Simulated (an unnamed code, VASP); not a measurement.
One calculation of TiO2, two programs

```
Ti O
1.0
     4.83381    0.00000    0.00000
     0.00000    4.83381    0.00000
     0.00000    0.00000    2.73497
Ti O
2 4
Direct
  0.00000 0.00000 0.00000
  0.50000 0.50000 0.50000
  0.30510 0.30510 0.00000
  0.19490 0.80510 0.50000
  0.69490 0.69490 0.00000
  0.80510 0.19490 0.50000
```

Alike in both runs: task single point; functional PBE; k mesh 8 × 8 × 10; occupations gaussian, width 0.05 eV; no spin polarisation.

|  | VASP | unnamed code |
| --- | --- | --- |
| version | VASP 6.6.1 | unnamed code |
| potentials or method | VASP PAW PBE potentials, release 64 (Ti_sv, O) | scalar-relativistic, plane waves, PAW |
| plane-wave cutoff (eV) | 520 | 520 |
| valence electrons in the cell | 48 | 48 |

VASP gave:

| Property | Result |
| --- | --- |
| gap on the k mesh at the Fermi level (eV) | 1.91 |
| least direct gap on the mesh (eV) | 1.92 |
| pressure (GPa) | 7.8 |
| traceless stress, the component that is largest in VASP (GPa) | 25.19 |
| rms of the force components (eV/Å) | 0.053 |

**Question.** Which values does the unnamed code return?

**Answer.** gap on the k mesh at the Fermi level (eV): 1.92; least direct gap on the mesh (eV): 1.93; pressure (GPa): 7.1; traceless stress, the component that is largest in VASP (GPa): 24.87; rms of the force components (eV/Å): 0.023.

Atom by atom the forces differ by 0.030 eV/Å (rms over components). The functional is the same, so the differences come from potentials, cutoffs and numerics.

Cost of the runs:

- unnamed code: 12 s of wall time on 2 threads of an Arm Neoverse N1, started by `dft run input.yaml --threads 2 --pin off --max-ram 4096MiB --backend cpu --events-out ev --progress --plain --runs-dir out`.

Each time is that of a single run on a shared host, so it is rough. A time includes anything else that the run computed. The unnamed code was a development build. These times show the scale of the cost.
